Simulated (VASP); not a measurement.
Runs of VASP 6.6.1 on Mo. The structure is that of space group Im-3m (No. 229), or close to it. The cells are those of the table. 

```csv
cell,gap on the mesh (eV),pressure (GPa)
"a = 2.722 Å, angles 108.3, 108.3, 111.9°, 1 atom",none,5.9
"a = 2.667 Å, angles 110.3, 110.3, 107.8°, 1 atom",none,24.9
"a = 2.681 Å, angles 110.7, 110.7, 107.0°, 1 atom",none,(c)
"a = 2.694 Å, angles 108.7, 108.7, 111.1°, 1 atom",none,(b)
"a = 2.708 Å, angles 109.1, 109.1, 110.3°, 1 atom",none,9.8
"a = 2.735 Å, angles 108.7, 108.7, 111.1°, 1 atom",none,1.5
"a = 2.695 Å, angles 111.1, 111.1, 106.2°, 1 atom",none,15.3
"a = 2.694 Å, angles 109.9, 109.9, 108.7°, 1 atom",none,14.4
"a = 2.653 Å, angles 109.9, 109.9, 108.6°, 1 atom",none,30.4
"a = 2.722 Å, angles 110.7, 110.7, 107.0°, 1 atom",none,5.9
"a = 2.803 Å, angles 109.5°, 1 atom",none,-15.4
"a = 2.667 Å, angles 109.1, 109.1, 110.3°, 1 atom",none,(a)
```

Alike in all rows: task single point; level PBE; potentials or basis VASP PAW PBE potentials, release 64 (Mo_sv); no spin polarisation; k mesh 22 × 22 × 22; cutoff (eV) 520; smearing gaussian 0.15 eV.

Estimate the missing entries.

(a) 24.7; (b) 14.6; (c) 19.9.

Caveats: the cell stands under pressure (at least some runs); the stress differs along the axes, from 1 to 15 GPa (at least some runs); the stress differs along the axes, from 18 to 28 GPa (at least some runs); the stress differs along the axes, from 10 to 25 GPa (at least some runs); the stress differs along the axes, from 11 to 21 GPa (at least some runs); the stress differs along the axes, from -2 to 8 GPa (at least some runs); the stress differs along the axes, from 3 to 22 GPa (at least some runs).

A k mesh can miss the band edges, and the runs leave out spin-orbit coupling on Mo.

A gap of «none» marks levels without a gap at the run's occupations.

Run times: 12 timed runs behind this (PBE single point) took 27 to 99 s of wall time each (median 80 s), on one MPI rank of Intel Xeon Platinum 8488C (Sapphire Rapids). Launch command: `mpirun -np 1 vasp_std > vasp.out`. The hosts were shared with other jobs.
